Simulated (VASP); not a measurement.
Y:

```xyz
2
Lattice="3.6000 0.0000 0.0000 -1.8000 3.1177 0.0000 0.0000 0.0000 5.8788" Properties=species:S:1:pos:R:3 pbc="T T T"
Y     0.0000    2.0785    1.4697
Y     1.8000    1.0392    4.4091
```

```yaml
Program: VASP 6.6.1
Task: relaxation of cell and atoms
Functional: PBE
Potentials_or_basis: VASP PAW PBE potentials, release 64 (Y_sv)
Cutoff: 600 eV
k_mesh: 15 × 15 × 8
Occupations: fermi-dirac, width 0.1 eV
Spin: no spin polarisation
```

At the start: pressure -0.2 GPa; volume 32.99 Å³/atom.

Q: How do energy, volume and symmetry change on relaxing?

A: Over 5 steps the energy falls by 7.7 meV/atom and the volume is 32.91 Å³/atom (-0.3 %); space group P6_3/mmc (No. 194, to 0.1 Å) before and after.

The path:
| step | energy change (eV) | largest force (eV/Å) | pressure (GPa) | volume (Å³) |
| --- | --- | --- | --- | --- |
| 1 | 0.0000 | 0.0000 | -0.16 | 65.98 |
| 2 | -0.0122 | 0.0000 | 0.03 | 65.65 |
| 3 | -0.0152 | 0.0000 | 0.19 | 65.40 |
| 4 | -0.0152 | 0.0000 | 0.20 | 65.38 |
| 5 | -0.0154 | 0.0000 | -0.06 | 65.81 |

Final structure:
```
Y
1.0
     3.65142    0.00000    0.00000
    -1.82571    3.16222    0.00000
     0.00000    0.00000    5.69952
Y
2
Direct
  0.33333 0.66667 0.25000
  0.66667 0.33333 0.75000
```

Cost: the PBE cell relaxation behind this (2 atoms in its input) took 7.6 min on one MPI rank of Intel Xeon 8259CL. Launch command: `mpirun -np 1 vasp_std > vasp.out`. The host was shared with other jobs, which can slow a run.
